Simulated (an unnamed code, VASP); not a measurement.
## Li3YIr3Pd in VASP and in the unnamed code

```
Li Y Pd Ir
1.0
     2.82461    1.63079    4.39611
    -2.82461    1.63079    4.39611
     0.00000   -3.26158    4.39611
Li Y Pd Ir
3 1 1 3
Direct
  0.00000 0.00000 0.50000
  0.50000 0.00000 0.00000
  0.00000 0.50000 0.00000
  0.50000 0.50000 0.50000
  0.00000 0.00000 0.00000
  0.50000 0.50000 0.00000
  0.00000 0.50000 0.50000
  0.50000 0.00000 0.50000
```

Alike in both runs: functional PBE; k mesh 6 × 6 × 6; occupations gaussian, width 0.1 eV; no spin polarisation.

The unnamed code relaxed the structure, and its values are those at the end. VASP's run is a single point on that final structure, the one shown.

|  | VASP | unnamed code |
| --- | --- | --- |
| version | VASP 6.6.1 | unnamed code |
| potentials or method | VASP PAW PBE potentials, release 64 (Li_sv, Y_sv, Pd, Ir) | scalar-relativistic, plane waves, PAW |
| plane-wave cutoff (eV) | 1000 | 420 |
| valence electrons in the cell | 57 | 89 |

```tsv
	VASP	unnamed code	unnamed code less VASP
gap on the k mesh at the Fermi level (eV)	none	none	-
pressure (GPa)	0.0	0.0	+0.04
```

A gap of «none» marks a metal or a gap that the smearing closes. VASP's potentials hold 57 valence electrons a cell and the unnamed code's 89, so a difference there can come from the potentials and not from the codes.

Spin-orbit coupling is off throughout.

Cost of the runs:

|  | VASP | unnamed code |
| --- | --- | --- |
| wall time | not given | 10 s |
| run on | 4 cores (one MPI rank each) | 3 threads |
| processor | Intel Xeon Platinum 8375C (Ice Lake) | Intel Xeon 6975P-C (Granite Rapids) |
| launch command | `mpirun -np 4 vasp_std > vasp.out` | `dft run input.yaml --threads 3 --pin off --max-ram 7680MiB --backend cpu --events-out ev --progress --plain --runs-dir out` |

Each time is that of a single run on a shared host, so it is rough. The unnamed code's time covers its whole relaxation, of 4 steps. The unnamed code was a development build. These times show the scale of the cost.
